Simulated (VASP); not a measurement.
Write the native input for VASP 6.6.1 that does the following.

| Quantity | Value |
| --- | --- |
| Task | single point |
| Functional | r2SCAN |
| Potentials or basis | VASP PAW PBE potentials, release 64 (P) |
| Cutoff | 520 eV |
| k mesh | 8 × 1 × 6 |
| Occupations | gaussian, width 0.02 eV |
| Spin | no spin polarisation |
| Dipole correction | no |
| Further INCAR settings | ALGO = Normal; EDIFF = 1e-06; NBANDS = 18 |

P, a slab with vacuum:

```
CELL_PARAMETERS angstrom
3.38920 0.00000 0.00000
0.00000 35.90436 0.00000
0.00000 0.00000 4.54339
ATOMIC_POSITIONS crystal
P 0.00000 0.97092 0.58987
P 0.00000 0.02908 0.41013
P 0.50000 0.02908 0.08987
P 0.50000 0.97092 0.91013
```

This cell differs from its parent crystal: biaxial strain in the a-b plane: +3.0 %, then relaxed in part.

One way to write it, as run:

POSCAR

```
P
1.0
    3.3891995901      0.0000000000      0.0000000000
    0.0000000000     35.9043585632      0.0000000000
    0.0000000000      0.0000000000      4.5433869043
P
4
Direct
    0.0000000000      0.9709220311      0.5898719310
    0.0000000000      0.0290779689      0.4101280690
    0.5000000000      0.0290779689      0.0898719310
    0.5000000000      0.9709220311      0.9101280690
```

INCAR.step1

```
PREC = Accurate
ENCUT = 520
ISMEAR = 0
SIGMA = 0.02
LREAL = F
LASPH = T
NELM = 80
NBANDS = 18
GGA = PE
ALGO = Normal
EDIFF = 1E-4
LWAVE = T
LCHARG = F
```

INCAR.step2

```
PREC = Accurate
ENCUT = 520
EDIFF = 1E-6
ISMEAR = 0
SIGMA = 0.02
LREAL = F
LASPH = T
NELM = 80
ALGO = Normal
ISIF = 2
LWAVE = F
LCHARG = T
METAGGA = R2SCAN
LMIXTAU = T
LELF = T
LVHAR = T
NBANDS = 18
ISTART = 1
```

KPOINTS

```
Automatic mesh
0
Gamma
  8 1 6
```

Potentials or basis: VASP PAW PBE potentials, release 64 (P).

Launch:

```bash
$ cat potpaw_PBE.64/P/POTCAR > POTCAR
$ cp INCAR.step1 INCAR
$ mpirun -np 1 vasp_std > vasp.out
$ cp INCAR.step2 INCAR
$ mpirun -np 1 vasp_std > vasp.out
```

Results of the run:

* Largest force: 0.090 eV/Å
* Band gap on the k mesh: 1.21 eV

Caveat: the cell differs from its parent crystal (biaxial strain in the a-b plane: +3.0 %, then relaxed in part); there is no dipole correction, which matters where the two faces differ; the PAW data sets were made with another functional, which shifts forces and pressure a little.

Wall time 11 min on 1 thread of Intel(R) Xeon(R) 6975P-C (Granite Rapids) (shared host), peak memory 0.73 GiB.
